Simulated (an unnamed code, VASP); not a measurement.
## Two plane-wave programs on Pd

The input INCAR:

```
ALGO = Normal
EDIFF = 1E-6
ENCUT = 520
GGA = CA
ISIF = 2
ISMEAR = -1
ISPIN = 2
LASPH = T
LCHARG = T
LELF = T
LMAXMIX = 4
LORBIT = 11
LREAL = F
LVHAR = T
LWAVE = F
MAGMOM = 0.5 -0.5
NBANDS = 21
NELM = 150
PREC = Accurate
SIGMA = 0.05
```

Contents of KPOINTS:

```
k-points
0
Gamma
  15 15 8
```

Contents of POSCAR:

```
Pd
1.0
    2.7601805463      0.0000000000      0.0000000000
   -1.3800902731      2.3903864721      0.0000000000
    0.0000000000      0.0000000000      4.6521593826
Pd
2
Direct
    0.3333333333      0.6666666667      0.2500000000
    0.6666666667      0.3333333333      0.7500000000
```

Input for the unnamed code:

```yaml
crystal:
  lattice:
    - [2.7601805463, 0.0, 0.0]
    - [-1.3800902731, 2.3903864721, 0.0]
    - [0.0, 0.0, 4.6521593826]
  atoms:
    - { symbol: Pd, position: [0.3333333333, 0.6666666667, 0.25], spin: 0.5 }
    - { symbol: Pd, position: [0.6666666667, 0.3333333333, 0.75], spin: -0.5 }
hamiltonian:
  xc: lda
  pseudopotentials:
    kind: paw
    paw:
      Pd: "pseudopotentials/Pd.paw"
basis:
  ecutwfc: 420
  fft_grid_basis: typed
kpoints:
  mp_grid: { grid: [15, 15, 8], shift: [0, 0, 0] }
magnetization:
  spin_polarized: true
scf:
  occupations: { method: fermi_dirac, width: 0.05 }
  lower_state_search: "off"
output:
  stress: true
  write_density: true
  write_potential: true
  elf: true
  volumetric_format: npy
```

Alike in both runs: task single point; functional LDA; k mesh 15 × 15 × 8; occupations fermi-dirac, width 0.05 eV; collinear spin.

```csv
,VASP,unnamed code
version,VASP 6.6.1,unnamed code
potentials or method,"VASP PAW LDA potentials, release 64 (Pd)","plane waves (420 eV) with PAW, scalar-relativistic"
plane-wave cutoff (eV),520,420
valence electrons in the cell,20,36
```

|  | VASP | unnamed code | unnamed code less VASP |
| --- | --- | --- | --- |
| pressure (GPa) | -13.8 | -14.0 | -0.21 |
| traceless stress, the component that is largest in VASP (GPa) | -0.17 | -0.07 | +0.105 |
| net moment per atom (μB) | 0.00 | 0.00 | 0.000 |

The unnamed code warns that its potentials were made for another functional, while VASP's fit it. LDA's correlation is that of Perdew and Zunger in VASP and of Perdew and Wang (1992) in the unnamed code. VASP's potentials hold 20 valence electrons a cell and the unnamed code's 36, so a difference there can come from the potentials and not from the codes. The unnamed code's warnings: seeded moment not kept.
